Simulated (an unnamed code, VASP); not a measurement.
# Li3Lu: VASP beside the unnamed code

```xyz
8
Lattice="6.4162 0.0000 0.0000 -3.2081 5.5566 0.0000 0.0000 0.0000 5.0036" Properties=species:S:1:pos:R:3 pbc="T T T"
Lu    3.2081    1.8522    1.2509
Lu    0.0000    3.7044    3.7527
Li    1.4725    0.8502    3.7527
Li    4.9437    0.8502    3.7527
Li    3.2081    3.8563    3.7527
Li    1.7356    4.7064    1.2509
Li   -1.7356    4.7064    1.2509
Li    0.0000    1.7003    1.2509
```

Alike in both runs: task single point; functional PBE; k mesh 5 × 5 × 6; occupations fermi-dirac, width 0.05 eV; no spin polarisation.

|  | VASP | unnamed code |
| --- | --- | --- |
| version | VASP 6.6.1 | unnamed code |
| potentials or method | VASP PAW PBE potentials, release 64 (Lu, Li_sv) | unnamed-code PAW |
| plane-wave cutoff (eV) | 1000 | 420 |
| valence electrons in the cell | 68 | 68 |

|  | VASP | unnamed code | unnamed code less VASP |
| --- | --- | --- | --- |
| gap on the k mesh at the Fermi level (eV) | none | none | - |
| pressure (GPa) | 0.1 | 0.1 | 0.00 |
| traceless stress, the component that is largest in VASP (GPa) | -0.04 | -0.06 | -0.023 |
| rms of the force components (eV/Å) | 0.024 | 0.025 | +0.0006 |

Atom by atom the forces differ by 0.001 eV/Å (rms over components). A gap of «none» marks a metal or a gap that the smearing closes.

Neither program's run includes spin-orbit coupling.

Time and hardware:

|  | VASP | unnamed code |
| --- | --- | --- |
| wall time | not given | 4.7 s |
| run on | 4 cores (one MPI rank each) | 4 threads |
| processor | Intel Xeon Platinum 8259CL (Skylake/Cascade Lake) | Arm Neoverse V1 |
| launch command | `mpirun -np 4 vasp_std > vasp.out` | `dft run input.yaml --threads 4 --pin off --max-ram 10240MiB --backend cpu --events-out ev --progress --plain --runs-dir out` |

Each time is that of a single run on a shared host, so it is rough. A run may also have computed things that aren't shown. The unnamed code was a development build. These times show the scale of the cost.
